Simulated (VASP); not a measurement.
A run of VASP 6.6.1:

File INCAR:

```
PREC = Accurate
ENCUT = 520
EDIFF = 1E-7
ISMEAR = 0
SIGMA = 0.05
LREAL = F
LASPH = T
NELM = 100
ALGO = Normal
ISIF = 2
LWAVE = F
LCHARG = F
GGA = PS
NBANDS = 21
```

The input KPOINTS:

```
regular mesh
0
Gamma
  12 12 8
```

The input POSCAR:

```
CdH2O2
1.0
    3.7869855461      0.0000000000      0.0000000000
   -1.8934927730      3.2796256867      0.0000000000
    0.0000000000      0.0000000000      4.0011982590
Cd H O
1 2 2
Direct
    0.0000000000      0.0000000000      0.0000000000
    0.6666666667      0.3333333333      0.5509607200
    0.3333333333      0.6666666667      0.4490392800
    0.6666666667      0.3333333333      0.7593720000
    0.3333333333      0.6666666667      0.2406280000
```

Potentials or basis: VASP PAW PBE potentials, release 64 (Cd, H, O).

The run is started by

```sh
$ cat potpaw_PBE.64/Cd/POTCAR potpaw_PBE.64/H/POTCAR potpaw_PBE.64/O/POTCAR > POTCAR
$ mpirun -np 1 vasp_std > vasp.out
```

Hardware: 1 thread of Intel(R) Xeon(R) 6975P-C (Granite Rapids), with other jobs on the host.

Question: How long does it take, and how much memory?

Answer: Wall time 52 s on 1 thread of Intel(R) Xeon(R) 6975P-C (Granite Rapids), on a shared host, peak memory 0.25 GiB. Counts: scf iterations 15, k points 131.
